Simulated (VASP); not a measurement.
Input of a VASP 6.6.1 run:

Contents of INCAR:

```
SYSTEM = ZrN
PREC = Accurate ; ENCUT = 600
EDIFF = 1E-6 ; ISMEAR = 0
SIGMA = 0.1 ; LREAL = .FALSE.
LASPH = .TRUE. ; NELM = 120
ALGO = Normal ; ISIF = 2
LWAVE = .FALSE. ; LCHARG = .TRUE.
GGA = PE ; LELF = .TRUE.
LVHAR = .TRUE. ; NBANDS = 16
GGA_COMPAT = .FALSE.
```

KPOINTS

```
regular mesh
0
G
  11 11 11
  0 0 0
```

File POSCAR:

```
ZrN
1.0
    0.0000000000      2.2689151084      2.2689151084
    2.2689151084      0.0000000000      2.2689151084
    2.2689151084      2.2689151084      0.0000000000
Zr N
1 1
Direct
    0.5000000000      0.5000000000      0.5000000000
    0.0000000000      0.0000000000      0.0000000000
```

Potentials or basis: VASP PAW PBE potentials, release 64 (Zr_sv, N).

The run is started by

```console
$ cat potpaw_PBE.64/Zr_sv/POTCAR potpaw_PBE.64/N/POTCAR > POTCAR
$ mpirun -np 1 vasp_std > vasp.out
```

Predict the pressure.

10.3 GPa.

Predict the band gap on the k mesh.

zero (an odd number of electrons rules out a gap without spin polarisation).

Caveat: the cell stands under pressure; an odd number of electrons without spin polarisation forces a metal; a magnetic or distorted state may lie lower.

Cost: the PBE single point behind this (2 atoms in its input) took 24 s of wall time on one MPI rank of Intel Xeon Platinum 8259CL (Skylake/Cascade Lake). The host was shared with other jobs, which can slow a run.
